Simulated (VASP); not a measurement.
# Ba8Hf8O25 (a cell with a defect) in VASP: single point with PBEsol

Aim: the single point of Ba8Hf8O25 (a cell with a defect) with PBEsol.

Program: VASP 6.6.1. These are calculated values, not measurements. Logs are shortened: lines on timing, memory, paths and dates and some standing lists are left out, and cuts for length are marked.

## Step 1: The cell of the first run

The cell holds a defect, 41 atoms: a = 8.315 Å, b = 8.315 Å, c = 8.315 Å, α = 90.00°, β = 90.00°, γ = 90.00°.

## Step 2: Single point, PBEsol

Contents of INCAR:

```
SYSTEM = Ba8Hf8O25
PREC = Accurate ; ENCUT = 520
EDIFF = 1E-6 ; ISMEAR = -1
SIGMA = 0.05 ; LREAL = Auto
LASPH = .TRUE. ; NELM = 120
ALGO = Normal ; ISIF = 2
LWAVE = .FALSE. ; LCHARG = .FALSE.
GGA = PS ; ISYM = 0
NBANDS = 181 ; GGA_COMPAT = .FALSE.
```

Contents of KPOINTS:

```
Automatic mesh
0
Gamma
  1 1 1
  0.25 0.25 0.25
```

Contents of POSCAR:

```
Ba8Hf8O25
1.0
    8.3151870000      0.0000000000      0.0000000000
    0.0000000000      8.3151870000      0.0000000000
    0.0000000000      0.0000000000      8.3151870000
Ba Hf O
8 8 25
Direct
    0.0051550000      0.9986770000      0.0000140000
    0.9874990000      0.9925320000      0.5004230000
    0.0050200000      0.5020140000      0.0000370000
    0.9873410000      0.5097540000      0.5004850000
    0.4954550000      0.9978510000      0.0000500000
    0.5131490000      0.9903100000      0.4996570000
    0.4954120000      0.5011970000      0.0001380000
    0.5128510000      0.5073870000      0.4997100000
    0.2502590000      0.2499260000      0.2464820000
    0.2502600000      0.2499630000      0.7536440000
    0.2503020000      0.7500670000      0.2485140000
    0.2502270000      0.7498300000      0.7516180000
    0.7503110000      0.2499880000      0.2498270000
    0.7501930000      0.2499040000      0.7503010000
    0.7503570000      0.7499810000      0.2469510000
    0.7501410000      0.7499110000      0.7531740000
    0.2504260000      0.2499080000      0.0000490000
    0.2527780000      0.1626990000      0.5006150000
    0.2502460000      0.7499460000      0.0000500000
    0.2502790000      0.7498180000      0.5000510000
    0.7500510000      0.2500850000      0.0000690000
    0.7503950000      0.2497210000      0.5000660000
    0.7503110000      0.7497810000      0.0000780000
    0.7502920000      0.7499790000      0.5000790000
    0.0015330000      0.2488880000      0.2553420000
    0.0013890000      0.2488150000      0.7445140000
    0.9992830000      0.7504550000      0.2512090000
    0.9990530000      0.7502050000      0.7489990000
    0.4991000000      0.2511080000      0.2560260000
    0.4989540000      0.2507990000      0.7443870000
    0.5014710000      0.7494920000      0.2510670000
    0.5012380000      0.7494710000      0.7490390000
    0.2509280000      0.9977620000      0.2285070000
    0.2505890000      0.9976350000      0.7708800000
    0.2498240000      0.5022310000      0.2290950000
    0.2497970000      0.5020980000      0.7717080000
    0.7496260000      0.9998420000      0.2522210000
    0.7497980000      0.9996300000      0.7479190000
    0.7508470000      0.5002170000      0.2525520000
    0.7507440000      0.5000030000      0.7476430000
    0.2475400000      0.3371360000      0.4994590000
```

Potentials or basis: VASP PAW PBE potentials, release 64 (Ba_sv, Hf_pv, O).

Started as:

```sh
cat potpaw_PBE.64/Ba_sv/POTCAR potpaw_PBE.64/Hf_pv/POTCAR potpaw_PBE.64/O/POTCAR > POTCAR
mpirun -np 1 vasp_std > vasp.out
```

OUTCAR:

```text
SYSTEM = Ba8Hf8O25
   PREC = Accurate
   ENCUT = 520
   EDIFF = 1E-6
   ISMEAR = -1
   LREAL = Auto
   LASPH = .TRUE.
   NELM = 120
   ISIF = 2
   GGA = PS
   ISYM = 0

 ion  position               nearest neighbor table
   1  0.005  0.999  0.000-  33 2.79  34 2.79  19 2.90  17 2.92  27 2.94  28 2.94  23 2.96  25 2.97
                            26 2.97  21 2.98  38 2.98  37 2.99  11 3.56  12 3.56  10 3.57   9 3.57
   2  0.987  0.993  0.500-  18 2.62  24 2.82  38 2.85  37 2.86  28 2.89  27 2.89  22 2.91  26 2.95
                            25 2.95  20 2.97  34 3.14  33 3.15  16 3.52  15 3.52  14 3.58  13 3.58
   3  0.005  0.502  0.000-  36 2.78  35 2.79  19 2.90  17 2.93  28 2.94  27 2.94  23 2.95  40 2.98
                            39 2.98  21 2.98  25 2.99  26 2.99  12 3.56  11 3.56  10 3.57   9 3.57
   4  0.987  0.510  0.500-  41 2.60  24 2.81  40 2.85  39 2.85  28 2.88  27 2.88  22 2.93  20 2.96
                            26 2.97  25 2.98  36 3.14  35 3.14  16 3.51  15 3.51  14 3.59  13 3.59
   5  0.495  0.998  0.000-  33 2.78  34 2.79  19 2.90  17 2.92  31 2.94  32 2.94  23 2.96  37 2.98
                            38 2.98  21 2.98  30 2.99  29 2.99  11 3.56  12 3.56   9 3.57  10 3.57
   6  0.513  0.990  0.500-  18 2.60  24 2.81  37 2.85  38 2.85  31 2.88  32 2.88  22 2.92  20 2.96
                            29 2.97  30 2.97  33 3.14  34 3.14  15 3.51  16 3.51  13 3.59  14 3.59
   7  0.495  0.501  0.000-  36 2.79  35 2.79  19 2.90  17 2.92  31 2.94  32 2.94  23 2.96  21 2.97
                            29 2.98  30 2.98  40 2.99  39 2.99  12 3.56  11 3.56   9 3.57  10 3.57
   8  0.513  0.507  0.500-  41 2.62  24 2.82  39 2.85  40 2.86  31 2.89  32 2.89  22 2.91  29 2.94
                            30 2.95  20 2.97  35 3.14  36 3.15  15 3.52  16 3.52  13 3.58  14 3.58
   9  0.250  0.250  0.246-  17 2.05  25 2.07  29 2.07  33 2.10  35 2.10  41 2.23  18 2.23   7 3.57
                             1 3.57   5 3.57   3 3.57   8 3.71   2 3.72   6 3.72   4 3.73
  10  0.250  0.250  0.754-  17 2.05  30 2.07  26 2.07  36 2.10  34 2.10  18 2.23  41 2.23   1 3.57
                             7 3.57   3 3.57   5 3.57   2 3.71   8 3.72   4 3.73   6 3.73
  11  0.250  0.750  0.249-  19 2.07  33 2.07  35 2.07  27 2.09  31 2.09  20 2.09   5 3.56   3 3.56
                             1 3.56   7 3.56   6 3.62   4 3.63   8 3.63   2 3.64
  12  0.250  0.750  0.752-  19 2.07  36 2.07  34 2.07  32 2.09  28 2.09  20 2.09   3 3.56   5 3.56
                             1 3.56   7 3.56   4 3.62   6 3.63   2 3.63   8 3.64
  13  0.750  0.250  0.250-  21 2.08  37 2.08  22 2.08  39 2.08  25 2.09  29 2.09   8 3.58   2 3.58
                             6 3.59   4 3.59   7 3.63   1 3.63   3 3.63   5 3.63
  14  0.750  0.250  0.750-  21 2.08  40 2.08  22 2.08  38 2.08  26 2.09  30 2.09   2 3.58   8 3.58
                             4 3.59   6 3.59   1 3.63   7 3.63   5 3.63   3 3.63
  15  0.750  0.750  0.247-  23 2.05  31 2.07  27 2.07  39 2.08  37 2.08  24 2.10   6 3.51   4 3.51
                             8 3.52   2 3.52   3 3.60   5 3.60   1 3.60   7 3.60
  16  0.750  0.750  0.753-  23 2.05  32 2.07  28 2.07  38 2.08  40 2.08  24 2.10   4 3.51   6 3.51
                             2 3.52   8 3.52   5 3.60   3 3.60   7 3.60   1 3.60
  17  0.250  0.250  0.000-  10 2.05   9 2.05   7 2.92   1 2.92   5 2.92   3 2.93
  18  0.253  0.163  0.501-  41 1.45  10 2.23   9 2.23   6 2.60   2 2.62
  19  0.250  0.750  0.000-  12 2.07  11 2.07   5 2.90   3 2.90   1 2.90   7 2.90
  20  0.250  0.750  0.500-  11 2.09  12 2.09   4 2.96   6 2.96   8 2.97   2 2.97
  21  0.750  0.250  0.000-  13 2.08  14 2.08   7 2.97   1 2.98   5 2.98   3 2.98
  22  0.750  0.250  0.500-  14 2.08  13 2.08   2 2.91   8 2.91   6 2.92   4 2.93
  23  0.750  0.750  0.000-  15 2.05  16 2.05   3 2.95   5 2.96   7 2.96   1 2.96
  24  0.750  0.750  0.500-  16 2.10  15 2.10   4 2.81   6 2.81   2 2.82   8 2.82
[... 14 lines left out ...]
  39  0.751  0.500  0.253-  15 2.08  13 2.08   4 2.85   8 2.85   3 2.98   7 2.99
  40  0.751  0.500  0.748-  16 2.08  14 2.08   4 2.85   8 2.86   3 2.98   7 2.99
  41  0.248  0.337  0.499-  18 1.45   9 2.23  10 2.23   4 2.60   8 2.62

IMPORTANT INFORMATION: All symmetrisations will be switched off!
NOSYMM: (Re-)initialisation of all symmetry stuff for point group C_1.

----------------------------------------------------------------------------------------

                                     Primitive cell

  volume of cell :     574.9314

  direct lattice vectors                    reciprocal lattice vectors
     8.315187000  0.000000000  0.000000000     0.120261877  0.000000000  0.000000000
     0.000000000  8.315187000  0.000000000     0.000000000  0.120261877  0.000000000
     0.000000000  0.000000000  8.315187000     0.000000000  0.000000000  0.120261877

  length of vectors
     8.315187000  8.315187000  8.315187000     0.120261877  0.120261877  0.120261877

  position of ions in fractional coordinates (direct lattice)
     0.005155000  0.998677000  0.000014000
     0.987499000  0.992532000  0.500423000
     0.005020000  0.502014000  0.000037000
     0.987341000  0.509754000  0.500485000
     0.495455000  0.997851000  0.000050000
     0.513149000  0.990310000  0.499657000
[... 33 lines left out ...]
     0.750744000  0.500003000  0.747643000
     0.247540000  0.337136000  0.499459000

  ion indices of the primitive-cell ions
   primitive index   ion index
                 1           1
                 2           2
                 3           3
                 4           4
                 5           5
                 6           6
[... 33 lines left out ...]
                40          40
                41          41

----------------------------------------------------------------------------------------

 KPOINTS: Automatic mesh

Automatic generation of k-mesh.
 Grid dimensions read from file:
 generate k-points for:    1    1    1

 Generating k-lattice:

  Cartesian coordinates                     Fractional coordinates (reciprocal lattice)
     0.120261877  0.000000000  0.000000000     1.000000000  0.000000000  0.000000000
     0.000000000  0.120261877  0.000000000     0.000000000  1.000000000  0.000000000
     0.000000000  0.000000000  0.120261877     0.000000000  0.000000000  1.000000000

  Length of vectors
     0.120261877  0.120261877  0.120261877

  Shift w.r.t. Gamma in fractional coordinates (k-lattice)
     0.250000000  0.250000000  0.250000000

 Subroutine IBZKPT returns following result:
 ===========================================

 Found      4 irreducible k-points:

 Following reciprocal coordinates:
            Coordinates               Weight
  0.250000  0.250000  0.250000      2.000000
 -0.250000  0.250000  0.250000      2.000000
 -0.250000 -0.250000  0.250000      2.000000
  0.250000 -0.250000  0.250000      2.000000
   k-points           NKPTS =      4   k-points in BZ     NKDIM =      4   number of bands    NBANDS=    181
   number of dos      NEDOS =    301   number of ions     NIONS =     41
   total plane-waves  NPLWV = 262144
   dimension x,y,z NGX =    64 NGY =   64 NGZ =   64
   dimension x,y,z NGXF=   128 NGYF=  128 NGZF=  128
   ions per type =               8   8  25
   NGX,Y,Z   is equivalent  to a cutoff of  12.80, 12.80, 12.80 a.u.
   NGXF,Y,Z  is equivalent  to a cutoff of  25.59, 25.59, 25.59 a.u.
 SYSTEM =  Ba8Hf8O25
   PREC   = accura    normal or accurate (medium, high low for compatibility)
   ISTART =      0    job   : 0-new  1-cont  2-samecut
   ICHARG =      2    charge: 1-file 2-atom 10-const
   ISPIN  =      1    spin polarized calculation?
   LNONCOLLINEAR =      F non collinear calculations
   LSORBIT =      F    spin-orbit coupling
   LASPH  =      T    aspherical Exc in radial PAW
   ENCUT  =  520.0 eV  38.22 Ry    6.18 a.u.  15.46 15.46 15.46*2*pi/ulx,y,z
   NELM   =    120;   NELMIN=  2; NELMDL= -5     # of ELM steps
   EDIFF  = 0.1E-05   stopping-criterion for ELM
   LREAL  =      T    real-space projection
   EDIFFG = 0.1E-04   stopping-criterion for IOM
   NSW    =      0    number of steps for IOM
   IBRION =     -1    ionic relax: 0-MD 1-quasi-New 2-CG
   NFREE  =      0    steps in history (QN), initial steepest desc. (CG)
   ISIF   =      2    stress and relaxation
   ISYM   =      0    0-nonsym 1-usesym 2-fastsym
   POTIM  = 0.5000    time-step for ionic-motion
   TEBEG  =    0.0;   TEEND  =   0.0 temperature during run
   PSTRESS=    0.0 pullay stress
   NELECT =     310.0000    total number of electrons
   NUPDOWN=      -1.0000    fix difference up-down
   EMIN   =  10.00;   EMAX   =-10.00  energy-range for DOS
   EFERMI =   0.00;   METHOD = LEGACY
   ISMEAR =    -1;   SIGMA  =   0.05  broadening in eV -4-tet -1-fermi 0-gaus
   EFERMI_NEDOS =   21; number of points for ismear=-14 and -15
   IALGO  =     38    algorithm
   IMIX   =      4    mixing-type and parameters
     AMIX     =   0.40;   BMIX     =  1.00
     AMIX_MAG =   1.60;   BMIX_MAG =  1.00
  volume/ion in A,a.u.               =      14.02        94.63
  Fermi-wavevector in a.u.,A,eV,Ry     =   1.332468  2.517999 24.156740  1.775470
  Thomas-Fermi vector in A             =   2.461400
   LORBIT       =      0    0 simple, 1 ext, 2 COOP (PROOUT), +10 PAW based schemes
   GGA     = PS    functional components
   LHFCALC =     F    Hartree Fock is set to
   AEXX    =    0.0000 exact exchange contribution
   IVDW    =     0    specifies the selected vdW correction
   LEPSILON=     F    determine dielectric tensor
   LRPA    =     F    only Hartree local field effects (RPA)
 non-spin polarized calculation
  energy-cutoff  :      520.00
  volume of cell :      574.93
 maximum number of plane-waves:     15468
 NGX is ok and might be reduce to    64
   NGX = 31   NGY = 31   NGZ = 31

 number of electron     310.0000068 magnetization

 Free energy of the ion-electron system (eV)
  ---------------------------------------------------
  ext. energy  EPLUGINS =         0.00000000
  ---------------------------------------------------
  free energy    TOTEN  =      -368.25039928 eV

  energy without entropy =     -368.25039928  energy(sigma->0) =     -368.25039928

 E-fermi :   3.7823     XC(G=0): -11.2169

 val. band max:        2.5211262310   @ k =  -0.2500  -0.2500   0.2500
 cond. band min:       6.4361324592   @ k =   0.2500  -0.2500   0.2500
 fundamental gap:      3.9150062282
 Fermi energy:         3.7823182923

 k-point     1 :       0.2500    0.2500    0.2500
  band No.  band energies     occupation
      1     -26.7235      2.00000
      2     -26.5605      2.00000
      3     -26.4701      2.00000
      4     -26.4649      2.00000
      5     -26.3776      2.00000
      6     -26.3772      2.00000
[... 159 lines left out ...]
    166       8.1467      0.00000
    167       8.2383      0.00000
[... 508 lines left out ...]
    166       8.1523      0.00000
    167       8.2504      0.00000
 [bands above 167 left out]

------------------------ aborting loop because EDIFF is reached ----------------------------------------

  FORCE on cell =-STRESS in cart. coord.  units (eV):
  Direction    XX          YY          ZZ          XY          YZ          ZX
  --------------------------------------------------------------------------------------
  -------------------------------------------------------------------------------------
  Total        4.7649051      6.3008866      3.6330737     -0.1945368     -0.0143692     -0.0450951
  in kB       13.2784927     17.5588546     10.1243868     -0.5421210     -0.0400431     -0.1256678
  external PRESSURE =      13.6539114 kB  Pullay stress =       0.0000000 kB

 VOLUME and BASIS-vectors are now :
 -----------------------------------------------------------------------------
  energy-cutoff  :      520.00
  volume of cell :      574.93
      direct lattice vectors                 reciprocal lattice vectors
     8.315187000  0.000000000  0.000000000     0.120261877  0.000000000  0.000000000
     0.000000000  8.315187000  0.000000000     0.000000000  0.120261877  0.000000000
     0.000000000  0.000000000  8.315187000     0.000000000  0.000000000  0.120261877

 POSITION                                       TOTAL-FORCE (eV/Angst)
 -----------------------------------------------------------------------------------
      0.04286      8.30419      0.00012        -0.052634     -0.002440      0.000957
      8.21124      8.25309      4.16111         0.027501     -0.028574     -0.008536
      0.04174      4.17434      0.00031        -0.050325     -0.022408      0.009160
      8.20993      4.23870      4.16163        -0.007907     -0.014682     -0.020368
      4.11980      8.29732      0.00042         0.053229      0.022748     -0.007818
      4.26693      8.23461      4.15474         0.007387      0.009855      0.018784
[... 33 lines left out ...]
      6.24258      4.15762      6.21679        -0.000383     -0.001269      0.020528
      2.05834      2.80335      4.15309         0.082340      0.098965      0.020179
 -----------------------------------------------------------------------------------
    total drift:                                0.000176      0.004840      0.000253

  FREE ENERGIE OF THE ION-ELECTRON SYSTEM (eV)
  ---------------------------------------------------
  free  energy   TOTEN  =      -368.2503992820 eV

  energy  without entropy=     -368.2503992820  energy(sigma->0) =     -368.25039928
```

Run time: 19 min. Hardware: 1 thread of Oxide Virtual Turin-like, shared host; peak memory 0.68 GiB.

What came out:

- Free energy: -368.2504 eV
- Pressure: 1.4 GPa
- Largest force: 0.130 eV/Å
- Band gap on the k mesh: 3.92 eV

Forces in eV/Å, atoms in the order of the input:
```
Ba  -0.053 -0.002  0.001
Ba   0.028 -0.029 -0.009
Ba  -0.050 -0.022  0.009
Ba  -0.008 -0.015 -0.020
Ba   0.053  0.023 -0.008
Ba   0.007  0.010  0.019
Ba   0.051  0.002 -0.001
Ba  -0.023  0.027  0.009
Hf  -0.001  0.004  0.043
Hf   0.004 -0.003 -0.045
Hf  -0.006 -0.022 -0.045
Hf   0.006  0.016  0.043
Hf   0.007  0.002  0.003
Hf  -0.007 -0.003 -0.002
Hf   0.008  0.000  0.019
Hf  -0.006 -0.005 -0.017
O   -0.003 -0.002  0.001
O   -0.085 -0.095 -0.019
O   -0.003  0.003  0.001
O   -0.001  0.003  0.001
O    0.000 -0.002 -0.001
O   -0.002  0.003  0.000
O   -0.002  0.001 -0.002
O   -0.006  0.003 -0.001
O   -0.007  0.005 -0.010
O    0.006  0.016  0.019
O   -0.010  0.004 -0.019
O    0.009  0.000  0.017
O   -0.004 -0.015 -0.022
O    0.010 -0.005  0.014
O   -0.004  0.003 -0.013
O    0.011 -0.001  0.015
O    0.000  0.002  0.112
O   -0.004 -0.008 -0.072
O    0.005  0.006  0.075
O   -0.005 -0.003 -0.115
O    0.003  0.001 -0.019
O   -0.005  0.018  0.018
O    0.005 -0.017 -0.020
O    0.000 -0.001  0.021
O    0.082  0.099  0.020
```

Caveat: the PAW data sets were made with another functional, which shifts forces and pressure a little; spin-orbit coupling is left out, which moves the levels of the heavy elements.
